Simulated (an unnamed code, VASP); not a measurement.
## One calculation of Ti, two programs

```
Ti
1.0
    -1.55895    1.55895    1.72305
     1.55895   -1.55895    1.72305
     1.55895    1.55895   -1.72305
Ti
1
Direct
  0.00000 0.00000 0.00000
```

Change from the starting cell: strain -0.050 along x and y, +0.050 along z, atoms carried along.

Alike in both runs: task single point; functional r2SCAN; k mesh 20 × 20 × 20; occupations gaussian, width 0.15 eV; no spin polarisation.

|  | VASP | unnamed code |
| --- | --- | --- |
| version | VASP 6.6.1 | unnamed code |
| potentials or method | VASP PAW PBE potentials, release 64 (Ti_sv) | scalar-relativistic, plane waves, PAW |
| plane-wave cutoff (eV) | 520 | 500 |
| valence electrons in the cell | 12 | 12 |

VASP gave:

```
gap on the k mesh at the Fermi level (eV)                     : none
pressure (GPa)                                                : 3.9
traceless stress, the component that is largest in VASP (GPa) : 2.01
```

Task: Which values does the unnamed code return?

Result: gap on the k mesh at the Fermi level (eV): none; pressure (GPa): 3.5; traceless stress, the component that is largest in VASP (GPa): 1.98.

VASP's potentials were made for PBE, not for r2SCAN. A gap of «none» marks a metal or a gap that the smearing closes.

Run times:

- unnamed code: 32 s of wall time on 1 thread of an Intel Xeon at 2.5 GHz (Skylake/Cascade Lake), started by `dft run input.yaml --threads 1 --pin off --max-ram 2560MiB --backend cpu --events-out ev --progress --plain --runs-dir out`.

Each run was timed once on a host shared with other jobs, which can slow it. A run may also have computed things that aren't shown. The unnamed code was a development build.
